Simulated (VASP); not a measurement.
# HgTe (P3_221) in VASP: further runs

The runs below take HgTe through single point, with LDA.

Program: VASP 6.6.1. These are calculated values, not measurements. Logs are shortened: lines on timing, memory, paths and dates and some standing lists are left out, and cuts for length are marked.

## 1. The cell of the first run

It takes space group P3_221 (No. 154, trigonal). Conventional cell: a = 4.663 Å, b = 4.663 Å, c = 10.408 Å, α = 90.00°, β = 90.00°, γ = 120.00°. Within 3.7 Å of Hg (site symmetry 2) lie 6 Te at 2.72 to 3.68 Å. Te (site symmetry 2) has 6 Hg at 2.72 to 3.68 Å within 3.7 Å.

## 2. Single point, LDA

Input file INCAR:

```
  PREC = Accurate
  ENCUT = 500
  EDIFF = 1E-6
  ISMEAR = 0
  SIGMA = 0.01
  LREAL = F
  LASPH = T
  NELM = 120
  ALGO = Normal
  ISIF = 2
  LWAVE = F
  LCHARG = F
  GGA = CA
  NBANDS = 36
  GGA_COMPAT = F
```

Input file KPOINTS:

```
Automatic mesh
0
Gamma
  4 4 2
```

Input file POSCAR:

```
HgTe
1.0
    4.6629260000      0.0000000000      0.0000000000
   -2.3314630000      4.0382120000      0.0000000000
    0.0000000000      0.0000000000     10.4080030000
Hg Te
3 3
Direct
    0.6883190000      0.6883190000      0.0000000000
    0.3116810000      0.0000000000      0.6666666667
    0.0000000000      0.3116810000      0.3333333333
    0.5137170000      0.5137170000      0.5000000000
    0.4862830000      0.0000000000      0.1666666667
    0.0000000000      0.4862830000      0.8333333333
```

Potentials or basis: VASP PAW LDA potentials, release 64 (Hg, Te).

On the command line:

```console
$ cat potpaw_LDA.64/Hg/POTCAR potpaw_LDA.64/Te/POTCAR > POTCAR
$ mpirun -np 1 vasp_std > vasp.out
```

OUTCAR:

```text
PREC = Accurate
   ENCUT = 500
   EDIFF = 1E-6
   ISMEAR = 0
   LREAL = F
   LASPH = T
   NELM = 120
   ISIF = 2
   GGA = CA

 ion  position               nearest neighbor table
   1  0.688  0.688  0.000-   5 2.72   6 2.72   5 3.34   6 3.34   6 3.68   5 3.68
   2  0.312  0.000  0.667-   6 2.72   4 2.72   6 3.34   4 3.34   6 3.68   4 3.68
   3  0.000  0.312  0.333-   5 2.72   4 2.72   5 3.34   4 3.34   4 3.68   5 3.68
   4  0.514  0.514  0.500-   2 2.72   3 2.72   2 3.34   3 3.34   3 3.68   2 3.68
   5  0.486  0.000  0.167-   3 2.72   1 2.72   3 3.34   1 3.34   3 3.68   1 3.68
   6  0.000  0.486  0.833-   2 2.72   1 2.72   2 3.34   1 3.34   1 3.68   2 3.68

  LATTYP: Found a hexagonal cell.
 ALAT       =     4.6629260000
 C/A-ratio  =     2.2320755251

  Lattice vectors:

 A1 = (   4.6629260000,   0.0000000000,   0.0000000000)
 A2 = (  -2.3314630000,   4.0382120000,   0.0000000000)
 A3 = (   0.0000000000,   0.0000000000,  10.4080030000)

Analysis of symmetry for initial positions (statically):
=====================================================================
 Subroutine PRICEL returns:
 Original cell was already a primitive cell.

 Routine SETGRP: Setting up the symmetry group for a
 hexagonal supercell.

 Subroutine GETGRP returns: Found  6 space group operations
 (whereof  2 operations were pure point group operations)
 out of a pool of 24 trial point group operations.

The static configuration has the point symmetry C_2 .
 The point group associated with its full space group is D_3 .

Analysis of symmetry for dynamics (positions and initial velocities):
=====================================================================
 Subroutine PRICEL returns:
 Original cell was already a primitive cell.

 Routine SETGRP: Setting up the symmetry group for a
 hexagonal supercell.

 Subroutine GETGRP returns: Found  6 space group operations
 (whereof  2 operations were pure point group operations)
 out of a pool of 24 trial point group operations.

The dynamic configuration has the point symmetry C_2 .
 The point group associated with its full space group is D_3 .

 Subroutine INISYM returns: Found  6 space group operations
 (whereof  2 operations are pure point group operations),
 and found     1 'primitive' translations

----------------------------------------------------------------------------------------

                                     Primitive cell

  volume of cell :     195.9815
[... 82 lines left out ...]
   EDIFFG = 0.1E-04   stopping-criterion for IOM
   NSW    =      0    number of steps for IOM
   IBRION =     -1    ionic relax: 0-MD 1-quasi-New 2-CG
   NFREE  =      0    steps in history (QN), initial steepest desc. (CG)
   ISIF   =      2    stress and relaxation
   ISYM   =      2    0-nonsym 1-usesym 2-fastsym
   POTIM  = 0.5000    time-step for ionic-motion
   TEBEG  =    0.0;   TEEND  =   0.0 temperature during run
   PSTRESS=    0.0 pullay stress
   NELECT =      54.0000    total number of electrons
   NUPDOWN=      -1.0000    fix difference up-down
   EMIN   =  10.00;   EMAX   =-10.00  energy-range for DOS
   EFERMI =   0.00;   METHOD = LEGACY
   ISMEAR =     0;   SIGMA  =   0.01  broadening in eV -4-tet -1-fermi 0-gaus
   EFERMI_NEDOS =   21; number of points for ismear=-14 and -15
   IALGO  =     38    algorithm
   IMIX   =      4    mixing-type and parameters
     AMIX     =   0.40;   BMIX     =  1.00
     AMIX_MAG =   1.60;   BMIX_MAG =  1.00
  volume/ion in A,a.u.               =      32.66       220.42
  Fermi-wavevector in a.u.,A,eV,Ry     =   1.065290  2.013106 15.440465  1.134842
  Thomas-Fermi vector in A             =   2.200836
   LORBIT       =      0    0 simple, 1 ext, 2 COOP (PROOUT), +10 PAW based schemes
   GGA     = CA    functional components
   LHFCALC =     F    Hartree Fock is set to
   AEXX    =    0.0000 exact exchange contribution
   IVDW    =     0    specifies the selected vdW correction
   LEPSILON=     F    determine dielectric tensor
   LRPA    =     F    only Hartree local field effects (RPA)
 non-spin polarized calculation
 Gauss-broadening in eV      SIGMA  =   0.01
  energy-cutoff  :      500.00
  volume of cell :      195.98
 maximum number of plane-waves:      5018
 NGX is ok and might be reduce to    36
   NGX = 17   NGY = 17   NGZ = 37

 number of electron      54.0000001 magnetization

 Free energy of the ion-electron system (eV)
  ---------------------------------------------------
  ext. energy  EPLUGINS =         0.00000000
  ---------------------------------------------------
  free energy    TOTEN  =       -14.58075131 eV

  energy without entropy =      -14.58075131  energy(sigma->0) =      -14.58075131

 E-fermi :   3.1169     XC(G=0):  -9.4104

 val. band max:        3.0406032272   @ k =   0.0000   0.0000   0.5000
 cond. band min:       3.6360610358   @ k =   0.0000   0.0000   0.0000
 fundamental gap:      0.5954578087
 Fermi energy:         3.1169124366

 k-point     1 :       0.0000    0.0000    0.0000
  band No.  band energies     occupation
      1      -8.8803      2.00000
      2      -8.0287      2.00000
      3      -8.0287      2.00000
      4      -4.2694      2.00000
      5      -4.2694      2.00000
      6      -4.0059      2.00000
[... 301 lines left out ...]
     35       8.3676      0.00000
     36       8.6230      0.00000

------------------------ aborting loop because EDIFF is reached ----------------------------------------

  FORCE on cell =-STRESS in cart. coord.  units (eV):
  Direction    XX          YY          ZZ          XY          YZ          ZX
  --------------------------------------------------------------------------------------
  -------------------------------------------------------------------------------------
  Total       -3.2280414     -3.2280408     -3.8290686      0.0000000      0.0000000     -0.0000000
  in kB      -26.3897108    -26.3897059    -31.3031959      0.0000000      0.0000000     -0.0000000
  external PRESSURE =     -28.0275375 kB  Pullay stress =       0.0000000 kB

 VOLUME and BASIS-vectors are now :
 -----------------------------------------------------------------------------
  energy-cutoff  :      500.00
  volume of cell :      195.98
      direct lattice vectors                 reciprocal lattice vectors
     4.662926000  0.000000000  0.000000000     0.214457617  0.123817175  0.000000000
    -2.331463000  4.038212000  0.000000000     0.000000000  0.247634349  0.000000000
     0.000000000  0.000000000 10.408003000     0.000000000  0.000000000  0.096079911

 POSITION                                       TOTAL-FORCE (eV/Angst)
 -----------------------------------------------------------------------------------
      1.60479      2.77958      0.00000        -0.019763     -0.034230     -0.000000
      1.45335      0.00000      6.93867         0.039526      0.000000     -0.000000
     -0.72667      1.25863      3.46933        -0.019763      0.034230     -0.000000
      1.19771      2.07450      5.20400        -0.037793     -0.065460      0.000000
      2.26750      0.00000      1.73467         0.075586      0.000000     -0.000000
     -1.13375      1.96371      8.67334        -0.037793      0.065460     -0.000000
 -----------------------------------------------------------------------------------
    total drift:                                0.000002      0.000003     -0.000000

  FREE ENERGIE OF THE ION-ELECTRON SYSTEM (eV)
  ---------------------------------------------------
  free  energy   TOTEN  =       -14.5807513146 eV

  energy  without entropy=      -14.5807513146  energy(sigma->0) =      -14.58075131
```

OSZICAR:

```text
N       E                     dE             d eps       ncg     rms          rms(c)
DAV:   1     0.342372500722E+03    0.34237E+03   -0.23049E+04   576   0.127E+03
DAV:   2     0.537968338851E+01   -0.33699E+03   -0.32636E+03   604   0.297E+02
DAV:   3    -0.150474272623E+02   -0.20427E+02   -0.20191E+02   696   0.708E+01
DAV:   4    -0.153602760915E+02   -0.31285E+00   -0.31230E+00   680   0.764E+00
DAV:   5    -0.153645837595E+02   -0.43077E-02   -0.43076E-02   636   0.966E-01    0.117E+01
DAV:   6    -0.146305508528E+02    0.73403E+00   -0.18412E+00   604   0.111E+01    0.937E+00
DAV:   7    -0.145915523806E+02    0.38998E-01   -0.47568E-01   616   0.292E+00    0.315E+00
DAV:   8    -0.145817560089E+02    0.97964E-02   -0.52320E-02   612   0.174E+00    0.869E-01
DAV:   9    -0.145809405710E+02    0.81544E-03   -0.62614E-03   628   0.594E-01    0.230E-01
DAV:  10    -0.145807573080E+02    0.18326E-03   -0.56053E-04   616   0.200E-01    0.988E-02
DAV:  11    -0.145807677953E+02   -0.10487E-04   -0.43029E-04   604   0.132E-01    0.770E-02
DAV:  12    -0.145807520970E+02    0.15698E-04   -0.61791E-05   588   0.552E-02    0.507E-02
DAV:  13    -0.145807541403E+02   -0.20433E-05   -0.22905E-06   532   0.967E-03    0.737E-02
DAV:  14    -0.145807517939E+02    0.23464E-05   -0.22105E-05   608   0.323E-02    0.388E-02
DAV:  15    -0.145807513146E+02    0.47928E-06   -0.23093E-06   396   0.882E-03
   1 F= -.14580751E+02 E0= -.14580751E+02  d E =-.905509E-29
```

stdout:

```text
POSCAR found type information on POSCAR HgTe
 POSCAR found :  2 types and       6 ions
 scaLAPACK will be used
 LDA part: xc-table for (Slater(with rela. corr.)+CA(PZ))
 , standard interpolation
 POSCAR, INCAR and KPOINTS ok, starting setup
 FFT: planning ... GRIDC
 FFT: planning ... GRID_SOFT
 FFT: planning ... GRID
 WAVECAR not read
 entering main loop
```

Run time: 57 s. Hardware: 1 thread of Intel Xeon 8481C, shared host; peak memory 0.26 GiB.

Results:

```
Free energy            : -14.5808 eV
Pressure               : -2.8 GPa
Largest force          : 0.076 eV/Å
Band gap on the k mesh : 0.60 eV (least direct gap 0.77 eV)
```

Forces in eV/Å, atoms in the order of the input:
```
Hg  -0.020 -0.034  0.000
Hg   0.040  0.000  0.000
Hg  -0.020  0.034  0.000
Te  -0.038 -0.065  0.000
Te   0.076  0.000  0.000
Te  -0.038  0.065  0.000
```

Caveat: spin-orbit coupling is left out, which moves the levels of the heavy elements. A k mesh can miss the band edges.

## 3. Single point, LDA

Input file INCAR:

```
SYSTEM = HgTe
  ALGO = Normal
  EDIFF = 1E-6
  ENCUT = 500
  GGA_COMPAT = .False.
  ISIF = 2
  ISMEAR = 0
  LASPH = .True.
  LCHARG = .True.
  LELF = .True.
  LREAL = .False.
  LVHAR = .True.
  LWAVE = .False.
  NBANDS = 36
  NELM = 120
  PREC = Accurate
  SIGMA = 0.01
```

Input file KPOINTS:

```
k-points
0
Gamma
  3 3 2
  0 0 0
```

POSCAR is that of step 2.

Potentials or basis: VASP PAW LDA potentials, release 64 (Hg, Te).

On the command line:

```console
$ cat potpaw_LDA.64/Hg/POTCAR potpaw_LDA.64/Te/POTCAR > POTCAR
$ mpirun -np 1 vasp_std > vasp.out
```

Run time: 71 s. Hardware: 1 thread of AMD EPYC (Zen 3), shared host; peak memory 0.22 GiB.

Results (log left out):

| Property | Result |
| --- | --- |
| Free energy | -14.4866 eV |
| Pressure | -2.6 GPa |
| Largest force | 0.062 eV/Å |
| Band gap on the k mesh | 0.59 eV (least direct gap 0.76 eV) |

Forces on the atoms (eV/Å):
```
Hg  -0.021 -0.036  0.000
Hg   0.042  0.000  0.000
Hg  -0.021  0.036  0.000
Te  -0.031 -0.054  0.000
Te   0.062  0.000  0.000
Te  -0.031  0.054  0.000
```

Stress tensor (GPa, compression positive):
```
-2.24  0.00  0.00
 0.00 -2.24  0.00
 0.00  0.00 -3.44
```

Levels at points of the mesh, in eV from the valence-band top:
```
           k point  band 25  band 26  band 27  band 28  band 29  band 30
(0.00, 0.00, 0.00)    -0.19    -0.17    -0.17     0.59     2.08     2.08
(0.00, 0.00, 0.50)    -0.27    -0.27     0.00     1.39     1.39     1.99
```

Caveat: the k points lie up to 0.52 Å⁻¹ apart; spin-orbit coupling is left out, which moves the levels of the heavy elements.
